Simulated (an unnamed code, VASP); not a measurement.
## Te in VASP and in the unnamed code

File INCAR:

```
PREC     = Accurate       # precision mode
ENCUT    = 520            # plane-wave cutoff, eV
EDIFF    = 1E-8           # SCF threshold, eV
ISMEAR   = -1             # smearing method
SIGMA    = 0.08           # smearing width, eV
LREAL    = False          # projectors in reciprocal space
LASPH    = True           # aspherical terms in the spheres
NELM     = 60             # most SCF steps
ALGO     = Normal         # electronic algorithm
ISIF     = 2              # what is computed and relaxed
LWAVE    = False          # write WAVECAR
LCHARG   = False          # write CHGCAR
GGA      = PE             # functional
LEFG     = True         
NBANDS   = 16             # bands
```

The input KPOINTS:

```
Automatic mesh
0
Gamma
  9 9 6
```

Contents of POSCAR:

```
Te
1.0
    4.5166640738      0.0000000000      0.0000000000
   -2.2583320370      3.9115458283      0.0000000000
    0.0000000000      0.0000000000      6.0029694676
Te
3
Direct
    0.7450000000      0.0000000000      0.3333333333
    0.0000000000      0.7450000000      0.6666666667
    0.2550000000      0.2550000000      0.0000000000
```

Input for the unnamed code:

```yaml
crystal:
  lattice:
    - [4.5166640738, 0.0, 0.0]
    - [-2.258332037, 3.9115458283, 0.0]
    - [0.0, 0.0, 6.0029694676]
  atoms:
    - { symbol: Te, position: [0.745, 0.0, 0.3333333333] }
    - { symbol: Te, position: [0.0, 0.745, 0.6666666667] }
    - { symbol: Te, position: [0.255, 0.255, 0.0] }
kpoints:
  mp_grid: { grid: [9, 9, 6] }
scf:
  occupations: { method: fermi_dirac, width: 0.08 }
hamiltonian:
  xc: pbe
  pseudopotentials: { kind: all_electron, datasets: crystal }
output:
  forces: true
  stress: true
  eigenvalues: true
  efg: { contact_densities: true }
```

Change from the starting cell: volume scaled by 1.04, crystal datasets.

Alike in both runs: task electric field gradients; functional PBE; k mesh 9 × 9 × 6; occupations fermi-dirac, width 0.08 eV; no spin polarisation.

|  | VASP | unnamed code |
| --- | --- | --- |
| version | VASP 6.6.1 | unnamed code |
| potentials or method | VASP PAW PBE potentials, release 64 (Te), cutoff 520 eV | all-electron PAW with datasets made for the crystal, scalar-relativistic |

VASP gave:

```
pressure (GPa)                                                : 1.1
traceless stress, the component that is largest in VASP (GPa) : 0.06
rms of the force components (eV/Å)                            : 0.209
size of Vzz on the site where it differs most (V/Å²)          : 576.6
```

**Question.** Which values does the unnamed code return?

**Answer.** Pressure (GPa): 1.1; traceless stress, the component that is largest in VASP (GPa): 0.03; rms of the force components (eV/Å): 0.199; size of Vzz on the site where it differs most (V/Å²): 601.7.

Atom by atom the forces differ by 0.010 eV/Å (rms over components). The unnamed code ran all-electron here, and VASP with PAW potentials.

Spin-orbit coupling is off throughout.

How long it took:

- unnamed code: 7.6 s of wall time on 1 thread of an Intel Xeon 6975P-C (Granite Rapids), started by `dft run input.yaml --threads 1 --pin off --max-ram 4096MiB --backend cpu --events-out ev --progress --plain --runs-dir out`.

Each run was timed once on a host shared with other jobs, which can slow it. A run may also have computed things that aren't shown. The unnamed code was a development build.
